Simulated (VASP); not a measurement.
ZnAs2C:

```xyz
4
Lattice="3.5923 0.0000 0.0000 -1.7961 3.1110 0.0000 0.0000 0.0000 6.1810" Properties=species:S:1:pos:R:3 pbc="T T T"
Zn    0.0000    2.0740    0.0414
C     1.7961    1.0370    3.1784
As    0.0000    2.0740    2.4606
As    1.7961    1.0370    5.1363
```

Base run:

- Program: VASP 6.6.1
- Functional: r2SCAN
- Potentials or basis: VASP PAW PBE potentials, release 64 (Zn, C, As)
- Cutoff: 520 eV
- k mesh: 12 × 12 × 4
- Occupations: fermi-dirac, width 0.02 eV
- Spin: no spin polarisation

Its results: band gap on the k mesh zero (bands 13 and 14 overlap by 1.81 eV); pressure 0.2 GPa; largest force 0.023 eV/Å.

Question: The run is repeated on the same cell with these changes: functional from r2SCAN to PBE. What comes out?

Answer: Band gap on the k mesh zero (bands 13 and 14 overlap by 1.84 eV); pressure 3.1 GPa; largest force 0.221 eV/Å.

Caveats: the PAW data sets were made with another functional, which shifts forces and pressure a little (at least some runs); the cell stands under pressure (at least some runs).

Wall-clock times with 4 atoms in the input: PBE single point, 50 s; r2SCAN single point, 3.2 min. They ran on one MPI rank of Intel Xeon Platinum 8488C (Sapphire Rapids). Launch command: `mpirun -np 1 vasp_std > vasp.out`. This isn't a like-for-like benchmark. The hosts were shared with other jobs, which can slow a run.
